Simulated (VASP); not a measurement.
# TiO (k07) (C2/m) in VASP: single point with LDA

Aim: the single point of TiO (k07) with LDA.

Everything below comes from runs of VASP 6.6.1. Logs are shortened: lines on timing, memory, paths and dates and some standing lists are left out, and cuts for length are marked.

## Step 1: The cell of the first run

It takes space group C2/m (No. 12, monoclinic). The conventional cell has a = 9.119 Å, b = 4.086 Å, c = 5.710 Å, α = 90.00°, β = 107.42°, γ = 90.00°. Ti (site symmetry m) has 5 O at 1.95 to 2.11 Å within 2.6 Å. Within 2.7 Å of Ti (site symmetry m) lie 5 O at 2.02 to 2.06 Å. Within 2.7 Å of Ti (site symmetry 2/m) lie 4 O at 2.00 to 2.05 Å. O (site symmetry 2/m) has 4 Ti at 1.95 to 2.02 Å within 2.6 Å. O (site symmetry m) has 5 Ti at 2.04 to 2.07 Å within 2.7 Å. O (site symmetry m) has 5 Ti at 2.00 to 2.11 Å within 2.7 Å.

## Step 2: Single point, LDA

INCAR reads:

```
SYSTEM = TiO
  PREC = Accurate
  ENCUT = 600
  EDIFF = 1E-6
  ISMEAR = 0
  SIGMA = 0.1
  LREAL = .FALSE.
  LASPH = .TRUE.
  NELM = 120
  ALGO = Normal
  ISIF = 2
  LWAVE = .FALSE.
  LCHARG = .FALSE.
  NBANDS = 56
  GGA_COMPAT = .FALSE.
```

KPOINTS reads:

```
Automatic mesh
0
G
  6 6 4
  0 0 0
```

POSCAR reads:

```
TiO
1.0
    4.5597388610     -2.0430277825      0.0041188906
    4.5597388610      2.0430277825      0.0041188906
   -1.7138681275      0.0000000000      5.4463199833
Ti O
5 5
Direct
    0.6529546207      0.6529546207      0.3236032535
    0.3470453793      0.3470453793      0.6763967465
    0.6662924003      0.6662924003      0.8322869584
    0.3337075997      0.3337075997      0.1677130416
    0.0000000000      0.0000000000      0.5000000000
    0.5000000000      0.5000000000      0.0000000000
    0.8313488709      0.8313488709      0.1688427305
    0.1686511291      0.1686511291      0.8311572695
    0.8313783332      0.8313783332      0.6584695665
    0.1686216668      0.1686216668      0.3415304335
```

Potentials or basis: VASP PAW LDA potentials, release 64 (Ti_sv, O).

Started as:

```
$ cat potpaw_LDA.64/Ti_sv/POTCAR potpaw_LDA.64/O/POTCAR > POTCAR
$ mpirun -np 1 vasp_std > vasp.out
```

OUTCAR:

```text
SYSTEM = TiO
   PREC = Accurate
   ENCUT = 600
   EDIFF = 1E-6
   ISMEAR = 0
   LREAL = .FALSE.
   LASPH = .TRUE.
   NELM = 120
   ISIF = 2

 ion  position               nearest neighbor table
   1  0.653  0.653  0.324-   6 1.95  10 2.05  10 2.05   7 2.07   9 2.11   4 2.78   5 2.82   5 2.82
                             3 2.84   3 2.87
   2  0.347  0.347  0.676-   6 1.95   9 2.05   9 2.05   8 2.07  10 2.11   3 2.78   5 2.82   5 2.82
                             4 2.84   4 2.87
   3  0.666  0.666  0.832-   6 2.02   9 2.04   8 2.04   8 2.04   7 2.06   2 2.78   1 2.84   1 2.87
                             5 2.89   5 2.89   4 2.90   4 2.90
   4  0.334  0.334  0.168-   6 2.02  10 2.04   7 2.04   7 2.04   8 2.06   1 2.78   2 2.84   2 2.87
                             5 2.89   5 2.89   3 2.90   3 2.90
   5  0.000  0.000  0.500-   9 2.00  10 2.00   7 2.05   8 2.05   1 2.82   1 2.82   2 2.82   2 2.82
                             3 2.89   4 2.89   3 2.89   4 2.89
   6  0.500  0.500  0.000-   2 1.95   1 1.95   3 2.02   4 2.02
   7  0.831  0.831  0.169-   4 2.04   4 2.04   5 2.05   3 2.06   1 2.07
   8  0.169  0.169  0.831-   3 2.04   3 2.04   5 2.05   4 2.06   2 2.07
   9  0.831  0.831  0.658-   5 2.00   3 2.04   2 2.05   2 2.05   1 2.11
  10  0.169  0.169  0.342-   5 2.00   4 2.04   1 2.05   1 2.05   2 2.11

  LATTYP: Found a base centered monoclinic cell.
 ALAT       =     9.1194814427
 B/A-ratio  =     0.4480578847
 C/A-ratio  =     0.6260902775
 COS(beta)  =    -0.2993102999

  Lattice vectors:

 A1 = (   4.5597388610,  -2.0430277825,   0.0041188906)
 A2 = (   4.5597388610,   2.0430277825,   0.0041188906)
 A3 = (  -1.7138681275,   0.0000000000,   5.4463199833)

Analysis of symmetry for initial positions (statically):
=====================================================================
 Subroutine PRICEL returns:
 Original cell was already a primitive cell.

 Routine SETGRP: Setting up the symmetry group for a
 base centered monoclinic supercell.

 Subroutine GETGRP returns: Found  4 space group operations
 (whereof  4 operations were pure point group operations)
 out of a pool of  4 trial point group operations.

The static configuration has the point symmetry C_2h.

Analysis of symmetry for dynamics (positions and initial velocities):
=====================================================================
 Subroutine PRICEL returns:
 Original cell was already a primitive cell.

 Routine SETGRP: Setting up the symmetry group for a
 base centered monoclinic supercell.

 Subroutine GETGRP returns: Found  4 space group operations
 (whereof  4 operations were pure point group operations)
 out of a pool of  4 trial point group operations.

[... 122 lines left out ...]
   ISIF   =      2    stress and relaxation
   ISYM   =      2    0-nonsym 1-usesym 2-fastsym
   POTIM  = 0.5000    time-step for ionic-motion
   TEBEG  =    0.0;   TEEND  =   0.0 temperature during run
   PSTRESS=    0.0 pullay stress
   NELECT =      90.0000    total number of electrons
   NUPDOWN=      -1.0000    fix difference up-down
   EMIN   =  10.00;   EMAX   =-10.00  energy-range for DOS
   EFERMI =   0.00;   METHOD = LEGACY
   ISMEAR =     0;   SIGMA  =   0.10  broadening in eV -4-tet -1-fermi 0-gaus
   EFERMI_NEDOS =   21; number of points for ismear=-14 and -15
   IALGO  =     38    algorithm
   IMIX   =      4    mixing-type and parameters
     AMIX     =   0.40;   BMIX     =  1.00
     AMIX_MAG =   1.60;   BMIX_MAG =  1.00
  volume/ion in A,a.u.               =      10.15        68.50
  Fermi-wavevector in a.u.,A,eV,Ry     =   1.572771  2.972106 33.655473  2.473607
  Thomas-Fermi vector in A             =   2.674155
   LORBIT       =      0    0 simple, 1 ext, 2 COOP (PROOUT), +10 PAW based schemes
   GGA     = CA    functional components
   LHFCALC =     F    Hartree Fock is set to
   AEXX    =    0.0000 exact exchange contribution
   IVDW    =     0    specifies the selected vdW correction
   LEPSILON=     F    determine dielectric tensor
   LRPA    =     F    only Hartree local field effects (RPA)
 non-spin polarized calculation
 Gauss-broadening in eV      SIGMA  =   0.10
  energy-cutoff  :      600.00
  volume of cell :      101.50
 maximum number of plane-waves:      3412
   NGX = 19   NGY = 19   NGZ = 23

 number of electron      90.0000011 magnetization

 Free energy of the ion-electron system (eV)
  ---------------------------------------------------
  ext. energy  EPLUGINS =         0.00000000
  ---------------------------------------------------
  free energy    TOTEN  =       -98.68146303 eV

  energy without entropy =      -98.65802475  energy(sigma->0) =      -98.66974389

 E-fermi :  10.0256     XC(G=0): -12.8912

 val. band max:       10.0229627244   @ k =   0.3333   0.3333   0.2500
 cond. band min:      10.0347009763   @ k =   0.1667   0.1667   0.2500
 fundamental gap:      0.0117382518
 Fermi energy:        10.0255533836

 k-point     1 :       0.0000    0.0000    0.0000
  band No.  band energies     occupation
      1     -46.9307      2.00000
      2     -46.8320      2.00000
      3     -46.7554      2.00000
      4     -46.7534      2.00000
      5     -46.3083      2.00000
      6     -24.1080      2.00000
[... 1405 lines left out ...]
     55      12.1694      0.00000
     56      12.4805      0.00000

 [... further k-points ...]
[... 5 lines left out ...]
  --------------------------------------------------------------------------------------
  -------------------------------------------------------------------------------------
  Total        0.5165360      0.4849753      0.5644041      0.0000000      0.0000000      0.0049341
  in kB        8.1534294      7.6552505      8.9090190      0.0000000      0.0000000      0.0778840
  external PRESSURE =       8.2392330 kB  Pullay stress =       0.0000000 kB

 VOLUME and BASIS-vectors are now :
 -----------------------------------------------------------------------------
  energy-cutoff  :      600.00
  volume of cell :      101.50
      direct lattice vectors                 reciprocal lattice vectors
     4.559738861 -2.043027782  0.004118891     0.109624241 -0.244734802  0.034496962
     4.559738861  2.043027782  0.004118891     0.109624241  0.244734802  0.034496962
    -1.713868128  0.000000000  5.446319983    -0.000165811  0.000000000  0.183558040

 POSITION                                       TOTAL-FORCE (eV/Angst)
 -----------------------------------------------------------------------------------
      5.39999      0.00000      1.76783        -0.006852      0.000000      0.019763
      2.00562      0.00000      3.68673         0.006852      0.000000     -0.019763
      4.64981      0.00000      4.53839        -0.014488      0.000000     -0.020544
      2.75580      0.00000      0.91617         0.014488      0.000000      0.020544
     -0.85693      0.00000      2.72316         0.000000      0.000000      0.000000
      4.55974      0.00000      0.00412         0.000000      0.000000      0.000000
      7.29209      0.00000      0.92642         0.046396      0.000000     -0.000829
      0.11352      0.00000      4.52814        -0.046396      0.000000      0.000829
      6.45321      0.00000      3.59308        -0.001787      0.000000      0.022683
      0.95240      0.00000      1.86147         0.001787      0.000000     -0.022683
 -----------------------------------------------------------------------------------
    total drift:                                0.000000      0.000000     -0.000000

  FREE ENERGIE OF THE ION-ELECTRON SYSTEM (eV)
  ---------------------------------------------------
  free  energy   TOTEN  =       -98.6814630295 eV

  energy  without entropy=      -98.6580247498  energy(sigma->0) =      -98.66974389
```

Run time: 14 min. Hardware: 1 thread of AMD EPYC 7R13, shared host; peak memory 0.34 GiB.

Results:

* Free energy: -98.6815 eV
* Pressure: 0.8 GPa
* Largest force: 0.046 eV/Å
* Band gap on the k mesh: zero (band 45 reaches 10.65 eV, above the bottom of band 46 at 9.60 eV)

Forces on the atoms (eV/Å):
```
Ti  -0.007  0.000  0.020
Ti   0.007  0.000 -0.020
Ti  -0.014  0.000 -0.021
Ti   0.014  0.000  0.021
Ti   0.000  0.000  0.000
O    0.000  0.000  0.000
O    0.046  0.000 -0.001
O   -0.046  0.000  0.001
O   -0.002  0.000  0.023
O    0.002  0.000 -0.023
```

Caveat: semilocal functionals often make such compounds metallic where correlation or magnetic order opens a gap, which also shifts bond lengths.
